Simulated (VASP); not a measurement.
Crystal: Ta2PtS4.

```
CELL_PARAMETERS angstrom
3.65802 -5.18129 0.00000
3.65802 5.18129 0.00000
0.00000 0.00000 3.63795
ATOMIC_POSITIONS crystal
Ta 0.50000 0.00000 0.50000
Ta 0.00000 0.50000 0.50000
Pt 0.00000 0.00000 0.00000
S 0.75905 0.75905 0.50000
S 0.24095 0.24095 0.50000
S 0.75642 0.24358 0.00000
S 0.24358 0.75642 0.00000
```

The cell was generated, and may not be a known phase.

```yaml
Program: VASP 6.6.1
Task: relaxation of cell and atoms
Functional: PBE
Potentials_or_basis: VASP PAW PBE potentials, release 64 (Ta_pv, Pt, S)
Cutoff: 520 eV
k_mesh: 4 × 4 × 6
Occupations: gaussian, width 0.1 eV
Spin: no spin polarisation
```

At the start: pressure -8.7 GPa; volume 19.70 Å³/atom.

Question: How do energy, volume and symmetry change on relaxing?

Answer: Over 30 steps the energy falls by 190.9 meV/atom and the volume is 17.17 Å³/atom (-12.9 %); space group Cmmm (No. 65, to 0.1 Å) before and after.

Step by step:
```
step  energy change (eV)  largest force (eV/Å)  pressure (GPa)  volume (Å³)
   1              0.0000                0.4881           -8.68       137.90
   2              0.1210                1.0336           14.72       117.66
   3             -0.3066                0.5529            0.15       128.02
   4             -0.3067                0.5605            0.36       127.83
   5             -0.3681                0.5773            0.43       127.41
   6             -0.5175                0.7034            0.99       125.98
   7             -0.5234                0.8516            3.79       122.31
   8             -0.5661                0.8287            2.36       124.05
   9             -0.6105                0.8034            0.97       125.05
  10             -0.6714                0.6419           -2.38       127.63
  11             -0.7402                0.6042           -1.99       127.17
  12             -0.8949                0.4482           -0.74       125.75
  13             -0.9259                0.7575            2.28       122.84
  14             -0.9633                0.3950            0.63       124.29
  15             -1.0906                0.2486           -0.39       124.19
  16             -1.2488                0.0776           -2.35       123.84
  17             -0.8457                1.7531           -4.10       122.61
  18             -1.2673                0.0780           -2.64       123.73
  19             -1.2734                0.2274           -3.18       123.54
  20             -1.2748                0.1373           -2.98       123.62
  21             -1.3149                0.2464            1.99       118.78
  22             -1.3207                0.1955            0.62       120.00
  23             -1.3331                0.1087           -0.11       120.02
  24             -1.3331                0.1094           -0.12       120.02
  25             -1.3346                0.0789            0.16       119.85
  26             -1.3351                0.0497            0.45       119.68
  27             -1.3359                0.0480            0.19       119.92
  28             -1.3361                0.0473           -0.10       120.18
  29             -1.3361                0.0474           -0.06       120.15
  30             -1.3364                0.0390           -0.03       120.16
```

Final structure:
```yaml
crystal:
  lattice:
    - [3.30643, -5.09426, 0.00000]
    - [3.30643, 5.09426, 0.00000]
    - [0.00000, 0.00000, 3.56691]
  atoms:
    - { symbol: Ta, position: [0.50000, 0.00000, 0.50000] }
    - { symbol: Ta, position: [0.00000, 0.50000, 0.50000] }
    - { symbol: Pt, position: [0.00000, 0.00000, 0.00000] }
    - { symbol: S, position: [0.77359, 0.77359, 0.50000] }
    - { symbol: S, position: [0.22641, 0.22641, 0.50000] }
    - { symbol: S, position: [0.67234, 0.32766, 0.00000] }
    - { symbol: S, position: [0.32766, 0.67234, 0.00000] }
```

Cost: the PBE cell relaxation behind this (7 atoms in its input) needed 12 min (wall time) on 8 MPI ranks of Intel Xeon Platinum 8259CL (Skylake/Cascade Lake). Command: `mpirun -np 8 vasp_std > vasp.out`. The host was shared with other jobs, which can slow a run.
